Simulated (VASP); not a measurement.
A run of VASP 6.6.1:

The input INCAR:

```
SYSTEM = Mg16O
PREC = Accurate
ENCUT = 520
EDIFF = 1E-6
ISMEAR = 0
SIGMA = 0.1
LREAL = Auto
LASPH = .TRUE.
NELM = 60
ALGO = Normal
ISIF = 2
LWAVE = .FALSE.
LCHARG = .FALSE.
LDIPOL = .TRUE.
IDIPOL = 3
DIPOL = 0.5 0.5 0.331
GGA = PE
NBANDS = 33
```

Contents of KPOINTS:

```
regular mesh
0
G
  6 6 1
  0 0 0
```

POSCAR

```
Mg16O
1.0
    6.4201385705      0.0000000000      0.0000000000
   -3.2100692852      5.5600030979      0.0000000000
    0.0000000000      0.0000000000     24.7147783802
Mg O
16 1
Direct
    0.3333333333      0.1666666667      0.1618464847
    0.3333333333      0.6666666667      0.1618464847
    0.8333333333      0.1666666667      0.1618464847
    0.8333333333      0.6666666667      0.1618464847
    0.1666666667      0.3333333333      0.2657906286
    0.1666666667      0.8333333333      0.2657906286
    0.6666666667      0.3333333333      0.2657906286
    0.6666666667      0.8333333333      0.2657906286
    0.3333333333      0.1666666667      0.3682830748
    0.3333333333      0.6666666667      0.3682830748
    0.8333333333      0.1666666667      0.3682830748
    0.8333333333      0.6666666667      0.3682830748
    0.1666666667      0.3333333333      0.4739989249
    0.1666666667      0.8333333333      0.4739989249
    0.6666666667      0.3333333333      0.4739989249
    0.6666666667      0.8333333333      0.4739989249
    0.6111111111     -0.1111111111      0.5468298429
```

Potentials or basis: VASP PAW PBE potentials, release 64 (Mg, O).

Run with:

```bash
$ cat potpaw_PBE.64/Mg/POTCAR potpaw_PBE.64/O/POTCAR > POTCAR
$ mpirun -np 1 vasp_std > vasp.out
```

Hardware: 1 thread of Intel(R) Xeon(R) 6975P-C (Granite Rapids) (shared host).

Problem. Estimate the wall time of this run.

Solution. Wall time 7.9 min on 1 thread of Intel(R) Xeon(R) 6975P-C (Granite Rapids), with other jobs on the host, peak memory 0.93 GiB. Counts: scf iterations 24, k points 13.
